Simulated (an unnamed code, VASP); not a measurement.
## One calculation of HgTe, two programs

```
Hg Te
1.0
     0.00000    3.14888    3.14888
     3.14888    0.00000    3.14888
     3.14888    3.14888    0.00000
Hg Te
1 1
Direct
  0.00000 0.00000 0.00000
  0.75000 0.75000 0.75000
```

Alike in both runs: task single point; functional r2SCAN50; k mesh 4 × 4 × 4; occupations fermi-dirac, width 0.05 eV; no spin polarisation.

|  | VASP | unnamed code |
| --- | --- | --- |
| version | VASP 6.6.1 | unnamed code |
| potentials or method | VASP PAW PBE potentials, release 64 (Hg, Te) | unnamed-code PAW |
| plane-wave cutoff (eV) | 520 | 500 |
| valence electrons in the cell | 18 | 36 |

```tsv
	VASP	unnamed code	unnamed code less VASP
gap on the k mesh at the Fermi level (eV)	2.36	2.48	+0.127
least direct gap on the mesh (eV)	2.36	2.48	+0.127
pressure (GPa)	4.7	5.3	+0.60
```

VASP's potentials were made for PBE, not for r2SCAN50. VASP's potentials hold 18 valence electrons a cell and the unnamed code's 36, so a difference there can come from the potentials and not from the codes.

The k mesh is coarse, so the values compare programs but aren't converged. Neither program's run includes spin-orbit coupling.

Cost of the runs:

|  | VASP | unnamed code |
| --- | --- | --- |
| wall time | not given | 18 s |
| run on | 1 core | 2 threads |
| processor | Intel Xeon Platinum 8559C (Emerald Rapids) | Intel Xeon 6975P-C (Granite Rapids) |
| launch command | `mpirun -np 1 vasp_std > vasp.out` | `dft run input.yaml --threads 2 --pin off --max-ram 5632MiB --backend cpu --events-out ev --progress --plain --runs-dir out` |

Each run was timed once on a shared host, so it is rough. A time includes anything else that the run computed. The unnamed code was a development build. These times show the scale of the cost.
